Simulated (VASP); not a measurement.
A run of VASP 6.6.1 is set up as follows.

INCAR

```
SYSTEM = Al4N5
ALGO = Normal
DIPOL = 0.5 0.5 0.323
EDIFF = 1E-6
ENCUT = 520
GGA = PE
GGA_COMPAT = .False.
IDIPOL = 3
ISIF = 2
ISMEAR = 0
ISPIN = 2
LASPH = .True.
LCHARG = .False.
LDIPOL = .True.
LORBIT = 11
LREAL = .False.
LWAVE = .False.
MAGMOM = 0 0 0 0 0 0 0 0 3
NBANDS = 32
NELM = 200
NELMDL = -8
PREC = Accurate
SIGMA = 0.05
```

File KPOINTS:

```
k-points
0
Gamma
  9 6 1
  0 0 0
```

File POSCAR:

```
Al4N5
1.0
    3.1297683445      0.0000000000      0.0000000000
    0.0000000000      5.0173032419      0.0000000000
    0.0000000000      0.0000000000     19.0620320396
Al N
4 5
Direct
    0.0000000000      0.9982714950      0.2098412169
    0.5000000000      0.4982714950      0.2572383830
    0.5000000000      0.9915197257      0.3577010219
    0.0000000000      0.4624332462      0.3868097530
    0.0000000000      0.6167285050      0.2098412169
    0.5000000000      0.1167285050      0.2572383830
    0.5000000000      0.6143669392      0.3564124135
    0.0000000000      0.1112303975      0.3967065014
    0.0000000000      0.1112303975      0.4723520741
```

Potentials or basis: VASP PAW PBE potentials, release 64 (Al, N).

The run is started by

```sh
$ cat potpaw_PBE.64/Al/POTCAR potpaw_PBE.64/N/POTCAR > POTCAR
$ mpirun -np 1 vasp_std > vasp.out
```

Q: Predict the site moments.

A: Al -0.02, -0.00, +0.03, -0.01; N -0.00, -0.01, +0.05, +0.75 (each value once) μB.

Q: What does it give for the largest force?

A: 2.512 eV/Å.

Q: Predict the band gap on the k mesh.

A: Zero (filled and empty bands overlap).

Forces on the atoms (eV/Å):
```
Al   0.000 -1.641  1.410
Al   0.000  0.933 -2.332
Al   0.000 -1.425 -1.937
Al   0.000  1.770  1.765
N    0.000  0.563  1.138
N    0.000  0.192  0.458
N    0.000 -0.156  0.239
N    0.000 -1.469 -0.871
N    0.000  1.232  0.130
```

Timing: the PBE single point behind this (9 atoms in its input) took 6.2 min of wall time on one MPI rank of Intel Xeon 6975P-C (Granite Rapids). The host was shared with other jobs, which can slow a run.
